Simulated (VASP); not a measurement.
Input of a VASP 6.6.1 run:

Contents of INCAR:

```
SYSTEM = CrCuO2
ALGO = Normal
EDIFF = 1E-6
ENCUT = 600
GGA = PE
GGA_COMPAT = .False.
ISIF = 2
ISMEAR = 0
LASPH = .True.
LCHARG = .True.
LELF = .True.
LREAL = .False.
LVHAR = .True.
LWAVE = .False.
NBANDS = 26
NELM = 120
PREC = Accurate
SIGMA = 0.05
```

File KPOINTS:

```
k-points
0
Gamma
  14 14 14
  0 0 0
```

The input POSCAR:

```
CrCuO2
1.0
    1.3508548897      0.7799164342      6.1194546344
   -1.3508548897      0.7799164342      6.1194546344
    0.0000000000     -1.5598328684      6.1194546344
Cr Cu O
1 1 2
Direct
    0.5000000000      0.5000000000      0.5000000000
    0.0000000000      0.0000000000      0.0000000000
    0.1023814869      0.1023814869      0.1023814869
    0.8976185131      0.8976185131      0.8976185131
```

Potentials or basis: VASP PAW PBE potentials, release 64 (Cr_pv, Cu, O).

Run with:

```sh
$ cat potpaw_PBE.64/Cr_pv/POTCAR potpaw_PBE.64/Cu/POTCAR potpaw_PBE.64/O/POTCAR > POTCAR
$ mpirun -np 1 vasp_std > vasp.out
```

What does it give for the largest force?

0.004 eV/Å.

Estimate the pressure.

4.2 GPa.

Stress tensor (GPa, compression positive):
```
3.99 0.00 0.00
0.00 3.99 0.00
0.00 0.00 4.52
```

Caveat: the cell stands under pressure; an odd number of electrons without spin polarisation forces a metal; a magnetic or distorted state may lie lower; the run has no spin polarisation; semilocal functionals often make such compounds metallic where correlation or magnetic order opens a gap, which also shifts bond lengths. Spin polarisation is off, so any magnetic state and its effect on volume and gap are missing.

The PBE single point behind this (4 atoms in its input) took 35 min of wall time on one MPI rank of virtual AMD Turin. The host was shared with other jobs, which can slow a run.
